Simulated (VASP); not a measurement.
# CoO in VASP: a series of runs

Aim: see how the results for CoO move with the level of theory and the settings. Levels: r2SCAN, PBE, LDA. Tasks: single point.

Everything below comes from runs of VASP 6.6.1. Logs are shortened: lines on timing, memory, paths and dates and some standing lists are left out, and cuts for length are marked.

## 1. The cell of the first run

The structure is tetragonal, space group I4/mmm (No. 139). The conventional cell has a = 3.016 Å, b = 3.016 Å, c = 4.214 Å, α = 90.00°, β = 90.00°, γ = 90.00°. Within 2.8 Å of Co (site symmetry 4/mmm) lie 6 O at 2.11 to 2.13 Å. O (site symmetry 4/mmm) has 6 Co at 2.11 to 2.13 Å within 2.8 Å.

## 2. Single point, r2SCAN, collinear spin, ferromagnetic start

File POSCAR:

```
CoO
1.0
   -1.5080000000      1.5080000000      2.1072475377
    1.5080000000     -1.5080000000      2.1072475377
    1.5080000000      1.5080000000     -2.1072475377
Co O
1 1
Direct
    0.0000000000      0.0000000000      0.0000000000
    0.5000000000      0.5000000000      0.0000000000
```

File INCAR.step1:

```
SYSTEM = CoO
  ALGO = Normal
  EDIFF = 1E-4
  ENCUT = 520
  GGA = PE
  ISMEAR = -1
  ISPIN = 2
  LASPH = .True.
  LCHARG = .False.
  LMAXMIX = 4
  LREAL = .False.
  LWAVE = .True.
  MAGMOM = 2 0
  NBANDS = 18
  NELM = 150
  PREC = Accurate
  SIGMA = 0.05
```

File INCAR.step2:

```
SYSTEM = CoO
  ALGO = Normal
  EDIFF = 1E-6
  ENCUT = 520
  ISIF = 2
  ISMEAR = -1
  ISPIN = 2
  ISTART = 1
  LASPH = .True.
  LCHARG = .False.
  LMAXMIX = 4
  LMIXTAU = .True.
  LORBIT = 11
  LREAL = .False.
  LWAVE = .False.
  MAGMOM = 2 0
  METAGGA = R2SCAN
  NBANDS = 18
  NELM = 150
  PREC = Accurate
  SIGMA = 0.05
```

File KPOINTS:

```
k-points
0
Gamma
  12 12 12
  0 0 0
```

Potentials or basis: VASP PAW PBE potentials, release 64 (Co, O).

Started as:

```
> cat potpaw_PBE.64/Co/POTCAR potpaw_PBE.64/O/POTCAR > POTCAR
> cp INCAR.step1 INCAR
> mpirun -np 1 vasp_std > vasp.out
> cp INCAR.step2 INCAR
> mpirun -np 1 vasp_std > vasp.out
```

OUTCAR:

```text
SYSTEM = CoO
   EDIFF = 1E-6
   ENCUT = 520
   ISIF = 2
   ISMEAR = -1
   ISPIN = 2
   ISTART = 1
   LASPH = .True.
   LORBIT = 11
   LREAL = .False.
   METAGGA = R2SCAN
   NELM = 150
   PREC = Accurate

 ion  position               nearest neighbor table
   1  0.000  0.000  0.000-   2 2.11   2 2.11   2 2.13   2 2.13   2 2.13   2 2.13
   2  0.500  0.500  0.000-   1 2.11   1 2.11   1 2.13   1 2.13   1 2.13   1 2.13

  LATTYP: Found a body centered tetragonal cell.
 ALAT       =     3.0160000000
 C/A-ratio  =     1.3973790038

  Lattice vectors:

 A1 = (  -1.5080000000,   1.5080000000,   2.1072475377)
 A2 = (   1.5080000000,  -1.5080000000,   2.1072475377)
 A3 = (   1.5080000000,   1.5080000000,  -2.1072475377)

Analysis of symmetry for initial positions (statically):
=====================================================================
 Subroutine PRICEL returns:
 Original cell was already a primitive cell.

 Routine SETGRP: Setting up the symmetry group for a
 body centered tetragonal supercell.

 Subroutine GETGRP returns: Found 16 space group operations
 (whereof 16 operations were pure point group operations)
 out of a pool of 16 trial point group operations.

The static configuration has the point symmetry D_4h.

Analysis of symmetry for dynamics (positions and initial velocities):
=====================================================================
 Subroutine PRICEL returns:
 Original cell was already a primitive cell.

 Routine SETGRP: Setting up the symmetry group for a
 body centered tetragonal supercell.

 Subroutine GETGRP returns: Found 16 space group operations
 (whereof 16 operations were pure point group operations)
 out of a pool of 16 trial point group operations.

The dynamic configuration has the point symmetry D_4h.

Analysis of structural, dynamic, and magnetic symmetry:
=====================================================================
 Subroutine PRICEL returns:
 Original cell was already a primitive cell.

 Routine SETGRP: Setting up the symmetry group for a
 body centered tetragonal supercell.

 Subroutine GETGRP returns: Found 16 space group operations
 (whereof 16 operations were pure point group operations)
 out of a pool of 16 trial point group operations.

The overall configuration has the point symmetry D_4h.

 Subroutine INISYM returns: Found 16 space group operations
 (whereof 16 operations are pure point group operations),
 and found     1 'primitive' translations

----------------------------------------------------------------------------------------

                                     Primitive cell

  volume of cell :      19.1681

  direct lattice vectors                    reciprocal lattice vectors
    -1.508000000  1.508000000  2.107247538     0.000000000  0.331564987  0.237276348
     1.508000000 -1.508000000  2.107247538     0.331564987  0.000000000  0.237276348
     1.508000000  1.508000000 -2.107247538     0.331564987  0.331564987  0.000000000

  length of vectors
     2.998102764  2.998102764  2.998102764     0.407719764  0.407719764  0.468903701

  position of ions in fractional coordinates (direct lattice)
     0.000000000  0.000000000  0.000000000
     0.500000000  0.500000000  0.000000000

  ion indices of the primitive-cell ions
   primitive index   ion index
                 1           1
                 2           2

----------------------------------------------------------------------------------------

 KPOINTS: k-points

Automatic generation of k-mesh.
 Grid dimensions read from file:
 generate k-points for:   12   12   12

 Generating k-lattice:

  Cartesian coordinates                     Fractional coordinates (reciprocal lattice)
     0.000000000  0.027630416  0.019773029     0.083333333  0.000000000 -0.000000000
     0.027630416  0.000000000  0.019773029     0.000000000  0.083333333 -0.000000000
     0.027630416  0.027630416  0.000000000     0.000000000  0.000000000  0.083333333

  Length of vectors
     0.033976647  0.033976647  0.039075308

  Shift w.r.t. Gamma in fractional coordinates (k-lattice)
[... 45 lines left out ...]
   NGX = 11   NGY = 11   NGZ = 11

 number of electron      15.0000006 magnetization       2.9999779

 Free energy of the ion-electron system (eV)
  ---------------------------------------------------
  ext. energy  EPLUGINS =         0.00000000
  ---------------------------------------------------
  free energy    TOTEN  =       -21.11575498 eV

  energy without entropy =      -21.09883216  energy(sigma->0) =      -21.10729357

 E-fermi :   7.9796     XC(G=0): -13.1455

 val. band max:        7.9773283235   @ k =  -0.1667   0.3333   0.0833
 cond. band min:       7.9860786541   @ k =  -0.2500   0.5000   0.1667
 fundamental gap:      0.0087503306
 Fermi energy:         7.9796146959

 spin component 1

 k-point     1 :       0.0000    0.0000    0.0000
  band No.  band energies     occupation
      1     -13.4320      1.00000
      2       3.6813      1.00000
      3       3.9414      1.00000
      4       3.9416      1.00000
      5       4.0280      1.00000
      6       4.4858      1.00000
[... 10 lines left out ...]
     17      30.5594      0.00000
     18      33.4249      0.00000
[... 463 lines left out ...]
 k-point    24 :      -0.4167    0.1667    0.0000
  band No.  band energies     occupation
      1     -12.4029      1.00000
      2       0.3301      1.00000
      3       1.5941      1.00000
      4       1.9487      1.00000
      5       4.2565      1.00000
      6       4.7984      1.00000
[... 10 lines left out ...]
     17      36.1637      0.00000
     18      37.7343      0.00000

 [... further k-points ...]

 spin component 2

 k-point     1 :       0.0000    0.0000    0.0000
  band No.  band energies     occupation
      1     -12.8813      1.00000
      2       5.2272      1.00000
      3       5.3173      1.00000
      4       5.3173      1.00000
      5       6.4554      1.00000
      6       6.9535      1.00000
[... 10 lines left out ...]
     17      32.0315      0.00000
     18      34.7374      0.00000
[... 463 lines left out ...]
 k-point    24 :      -0.4167    0.1667    0.0000
  band No.  band energies     occupation
      1     -11.7739      1.00000
      2       1.0747      1.00000
      3       3.2058      1.00000
      4       3.6150      1.00000
      5       7.2401      1.00000
      6       7.5737      0.99970
[... 10 lines left out ...]
     17      36.9550      0.00000
     18      38.5645      0.00000

 [... further k-points ...]

------------------------ aborting loop because EDIFF is reached ----------------------------------------

  FORCE on cell =-STRESS in cart. coord.  units (eV):
  Direction    XX          YY          ZZ          XY          YZ          ZX
  --------------------------------------------------------------------------------------
  -------------------------------------------------------------------------------------
  Total       -0.2073046     -0.2073046     -1.2885518     -0.0000000     -0.0000000      0.0000000
  in kB      -17.3277184    -17.3277184   -107.7045942     -0.0000000     -0.0000000      0.0000000
  external PRESSURE =     -47.4533437 kB  Pullay stress =       0.0000000 kB

 VOLUME and BASIS-vectors are now :
 -----------------------------------------------------------------------------
  energy-cutoff  :      520.00
  volume of cell :       19.17
      direct lattice vectors                 reciprocal lattice vectors
    -1.508000000  1.508000000  2.107247538     0.000000000  0.331564987  0.237276348
     1.508000000 -1.508000000  2.107247538     0.331564987  0.000000000  0.237276348
     1.508000000  1.508000000 -2.107247538     0.331564987  0.331564987  0.000000000

 POSITION                                       TOTAL-FORCE (eV/Angst)
 -----------------------------------------------------------------------------------
      0.00000      0.00000      0.00000        -0.000000      0.000000      0.000000
      0.00000      0.00000      2.10725         0.000000     -0.000000      0.000000
 -----------------------------------------------------------------------------------
    total drift:                               -0.000000      0.000000     -0.000000

  FREE ENERGIE OF THE ION-ELECTRON SYSTEM (eV)
  ---------------------------------------------------
  free  energy   TOTEN  =       -21.1157549796 eV

  energy  without entropy=      -21.0988321644  energy(sigma->0) =      -21.10729357

 total charge

# of ion       s       p       d       tot
------------------------------------------
    1        0.299   0.372   7.106   7.777
    2        1.556   3.481   0.000   5.037
--------------------------------------------------
tot          1.855   3.853   7.106  12.814

 magnetization (x)

# of ion       s       p       d       tot
------------------------------------------
    1        0.024   0.020   2.652   2.696
    2        0.029   0.256   0.000   0.285
--------------------------------------------------
tot          0.053   0.277   2.652   2.982
```

It took 4.8 min on 1 thread of AMD EPYC 9R45 (Zen 5), shared host; peak memory 0.19 GiB.

Results:

```
Free energy                                           : -21.1158 eV
Pressure                                              : -4.7 GPa
Band gap on the k mesh                                : zero (filled and empty bands overlap)
Net moment                                            : 3.00 μB per cell
Site moments                                          : Co +2.70; O +0.28 μB
Valence electrons inside the program's atomic spheres : Co 7.78; O 5.04
```

Levels at points of the mesh, in eV from the Fermi level:
Spin up:
| k point | band 7 | band 8 | band 9 | band 10 | band 11 | band 12 |
| --- | --- | --- | --- | --- | --- | --- |
| (0.00, 0.00, 0.00) | -3.35 | -3.35 | -3.10 | 1.34 | 17.48 | 18.51 |
| (0.50, 0.00, 0.00) | -2.18 | -0.43 | -0.35 | 5.50 | 10.00 | 13.94 |
| (0.50, 0.50, 0.00) | -3.17 | -3.09 | -2.14 | 6.30 | 10.51 | 11.90 |
| (0.50, 0.50, 0.50) | -3.45 | -3.10 | -3.10 | 6.35 | 10.58 | 12.07 |
Spin down:
```csv
k point,band 2,band 3,band 4,band 5,band 6,band 7,band 8,band 9,band 10,band 11
"(0.00, 0.00, 0.00)",-2.75,-2.66,-2.66,-1.52,-1.03,-1.03,0.50,1.37,2.15,17.77
"(0.50, 0.00, 0.00)",-7.87,-4.83,-4.62,-0.50,0.05,0.24,3.27,3.92,5.97,11.16
"(0.50, 0.50, 0.00)",-6.64,-4.09,-3.93,-2.14,-0.39,0.25,1.10,2.28,7.42,11.26
"(0.50, 0.50, 0.50)",-6.69,-4.03,-4.03,-2.60,0.24,0.24,1.50,1.93,7.44,11.43
```

Caveat: the PAW data sets were made with another functional, which shifts forces and pressure a little; a cell with one magnetic atom can't hold antiferromagnetic order, which such compounds often take; semilocal functionals often make such compounds metallic where correlation or magnetic order opens a gap, which also shifts bond lengths. With open d or f shells a metallic result of r2SCAN can be an artefact of self-interaction; +U or a hybrid may open a gap.

## 3. Single point, PBE

File INCAR:

```
PREC = Accurate
ENCUT = 520
EDIFF = 1E-6
ISMEAR = -1
SIGMA = 0.05
LREAL = F
LASPH = T
NELM = 60
ALGO = Normal
ISIF = 2
LWAVE = F
LCHARG = F
GGA = PE
NBANDS = 14
```

File KPOINTS:

```
Automatic mesh
0
Gamma
  12 12 12
```

POSCAR is that of step 2.

Potentials or basis: VASP PAW PBE potentials, release 64 (Co, O).

Started as:

```
> cat potpaw_PBE.64/Co/POTCAR potpaw_PBE.64/O/POTCAR > POTCAR
> mpirun -np 1 vasp_std > vasp.out
```

It took 23 s on 1 thread of Intel Xeon 6975P-C, shared host; peak memory 0.17 GiB.

The run converged. Its results:

* Free energy: -12.6076 eV
* Pressure: -18.3 GPa

Stress tensor (GPa, compression positive):
```
-18.54   0.00   0.00
  0.00 -18.54   0.00
  0.00   0.00 -17.80
```

Levels at points of the mesh, in eV from the Fermi level:
```tsv
k point	band 5	band 6	band 7	band 8	band 9	band 10	band 11	band 12
(0.00, 0.00, 0.00)	-1.40	-1.40	-1.34	-1.01	-1.01	1.38	17.10	18.74
(0.50, 0.00, 0.00)	-0.49	-0.48	-0.20	1.56	1.63	5.40	9.72	13.88
(0.50, 0.50, 0.00)	-2.45	-0.59	-0.20	-0.19	-0.13	6.61	9.93	12.47
(0.50, 0.50, 0.50)	-2.43	-0.56	-0.20	-0.20	-0.13	6.62	10.08	12.32
```

Caveat: an odd number of electrons without spin polarisation forces a metal; a magnetic or distorted state may lie lower; the run has no spin polarisation; semilocal functionals often make such compounds metallic where correlation or magnetic order opens a gap, which also shifts bond lengths. Spin polarisation is off, so any magnetic state and its effect on volume and gap are missing.

## 4. Single point, PBE, collinear spin, ferromagnetic start

File INCAR:

```
PREC = Accurate ; ENCUT = 520
EDIFF = 1E-6 ; ISMEAR = -1
SIGMA = 0.05 ; LREAL = False
LASPH = True ; NELM = 150
ALGO = Normal ; ISIF = 2
LWAVE = False ; LCHARG = True
ISPIN = 2 ; MAGMOM = 1.71 0
LORBIT = 11 ; LMAXMIX = 4
GGA = PE ; LELF = True
LVHAR = True ; NBANDS = 18
```

KPOINTS is that of step 3.

POSCAR is that of step 3.

Started as:

```
> cat potpaw_PBE.64/Co/POTCAR potpaw_PBE.64/O/POTCAR > POTCAR
> mpirun -np 1 vasp_std > vasp.out
```

Wall time 81 s (1 thread of Intel Xeon 6975P-C, shared host); peak memory 0.22 GiB.

Results (log left out):

| Property | Result |
| --- | --- |
| Free energy | -13.0635 eV |
| Pressure | -0.7 GPa |
| Net moment | 2.88 μB per cell |
| Site moments | Co +2.54; O +0.29 μB |
| Valence electrons inside the program's atomic spheres | Co 7.81; O 4.98 |

Stress tensor (GPa, compression positive):
```
-0.74  0.00  0.00
 0.00 -0.74  0.00
 0.00  0.00 -0.58
```

Levels at points of the mesh, in eV from the Fermi level:
Spin up:
```tsv
k point	band 7	band 8	band 9	band 10	band 11	band 12
(0.00, 0.00, 0.00)	-3.10	-3.10	-2.98	1.05	16.89	18.19
(0.50, 0.00, 0.00)	-1.77	0.10	0.17	5.10	9.43	13.37
(0.50, 0.50, 0.00)	-2.39	-2.06	-2.00	5.93	9.83	11.77
(0.50, 0.50, 0.50)	-2.39	-2.07	-2.07	5.94	9.98	11.65
```
Spin down:
| k point | band 3 | band 4 | band 5 | band 6 | band 7 | band 8 | band 9 | band 10 |
| --- | --- | --- | --- | --- | --- | --- | --- | --- |
| (0.00, 0.00, 0.00) | -2.58 | -2.58 | -1.13 | -1.13 | -1.09 | 0.03 | 0.08 | 1.59 |
| (0.50, 0.00, 0.00) | -4.70 | -4.66 | -0.15 | -0.11 | 0.18 | 2.70 | 2.74 | 5.38 |
| (0.50, 0.50, 0.00) | -3.90 | -3.79 | -2.24 | 0.10 | 0.14 | 0.51 | 1.02 | 6.78 |
| (0.50, 0.50, 0.50) | -3.88 | -3.88 | -2.25 | 0.13 | 0.13 | 0.58 | 0.98 | 6.78 |

Caveat: a cell with one magnetic atom can't hold antiferromagnetic order, which such compounds often take; semilocal functionals often make such compounds metallic where correlation or magnetic order opens a gap, which also shifts bond lengths. With open d or f shells a metallic result of PBE can be an artefact of self-interaction; +U or a hybrid may open a gap.

## 5. Single point, LDA, collinear spin, ferromagnetic start

File INCAR:

```
  ALGO = Normal
  EDIFF = 1E-6
  ENCUT = 520
  ISIF = 2
  ISMEAR = -1
  ISPIN = 2
  LASPH = T
  LCHARG = F
  LMAXMIX = 4
  LORBIT = 11
  LREAL = F
  LWAVE = F
  MAGMOM = 2 0
  NBANDS = 18
  NELM = 150
  PREC = Accurate
  SIGMA = 0.05
```

File KPOINTS:

```
k-points
0
Gamma
  7 7 7
```

File POSCAR:

```
CoO
1.0
   -1.5080000000      1.5080000000      2.1072475377
    1.5080000000     -1.5080000000      2.1072475377
    1.5080000000      1.5080000000     -2.1072475377
Co O
1 1
Direct
    0.0038150000      0.0023350000     -0.0008620000
    0.4991960000      0.5036210000      0.0040850000
```

Potentials or basis: VASP PAW LDA potentials, release 64 (Co, O).

Started as:

```
> cat potpaw_LDA.64/Co/POTCAR potpaw_LDA.64/O/POTCAR > POTCAR
> mpirun -np 1 vasp_std > vasp.out
```

Run time: 3 min. Hardware: 1 thread of AMD EPYC 7R43 (Zen 3), shared host; peak memory 0.16 GiB.

Results (log left out):

```yaml
Free_energy: -14.6878 eV
Pressure: -20.5 GPa
Largest_force: 0.011 eV/Å
Net_moment: 2.61 μB per cell
Site_moments: Co +2.29; O +0.26 μB
Valence_electrons_inside_the_program's_atomic_spheres: Co 7.86; O 4.92
```

Forces on the atoms (eV/Å):
```
Co  -0.011  0.001  0.002
O    0.011 -0.001 -0.002
```

Stress tensor (GPa, compression positive):
```
-20.43   0.00   0.02
  0.00 -20.41   0.00
  0.02   0.00 -20.56
```

Levels at points of the mesh, in eV from the Fermi level:
Spin up:
| k point | band 5 | band 6 | band 7 | band 8 | band 9 | band 10 | band 11 | band 12 | band 13 | band 14 |
| --- | --- | --- | --- | --- | --- | --- | --- | --- | --- | --- |
| (0.00, 0.00, 0.00) | -2.91 | -2.90 | -2.87 | -2.86 | -2.83 | 0.98 | 16.63 | 18.01 | 18.01 | 18.03 |
Spin down:
| k point | band 2 | band 3 | band 4 | band 5 | band 6 | band 7 | band 8 | band 9 | band 10 | band 11 |
| --- | --- | --- | --- | --- | --- | --- | --- | --- | --- | --- |
| (0.00, 0.00, 0.00) | -2.93 | -2.88 | -2.88 | -1.15 | -1.14 | -1.08 | -0.49 | -0.48 | 1.46 | 16.72 |

Caveat: the k points lie up to 0.42 Å⁻¹ apart; a cell with one magnetic atom can't hold antiferromagnetic order, which such compounds often take; semilocal functionals often make such compounds metallic where correlation or magnetic order opens a gap, which also shifts bond lengths.

## 6. Summary

```tsv
level	potentials or basis	spin	k mesh	gap on the mesh (eV)	pressure (GPa)	moment (μB)
r2SCAN	VASP PAW PBE potentials, release 64 (Co, O)	collinear, ferromagnetic start	12 × 12 × 12	none	-4.7	3.00
PBE	VASP PAW PBE potentials, release 64 (Co, O)	off	12 × 12 × 12	none	-18.3	-
PBE	VASP PAW PBE potentials, release 64 (Co, O)	collinear, ferromagnetic start	12 × 12 × 12	none	-0.7	2.88
LDA	VASP PAW LDA potentials, release 64 (Co, O)	collinear, ferromagnetic start	7 × 7 × 7	none	-20.5	2.61
```

Some of these runs hold the atoms at other places in the same cell, which the table doesn't show; runs alike in all that it shows share one row.

Alike in all rows: task single point; cell as given; cutoff (eV) 520; smearing fermi-dirac 0.05 eV.

Caveats: some runs use coarse meshes; semilocal functionals often make such compounds metallic where correlation or magnetic order opens a gap, which also shifts bond lengths; a cell with one magnetic atom can't hold antiferromagnetic order, which such compounds often take (some runs); the PAW data sets were made with another functional, which shifts forces and pressure a little (some runs); an odd number of electrons without spin polarisation forces a metal (some runs); a magnetic or distorted state may lie lower (some runs).

Total energies depend on the potentials used, so only differences within one code and one set of settings carry meaning.
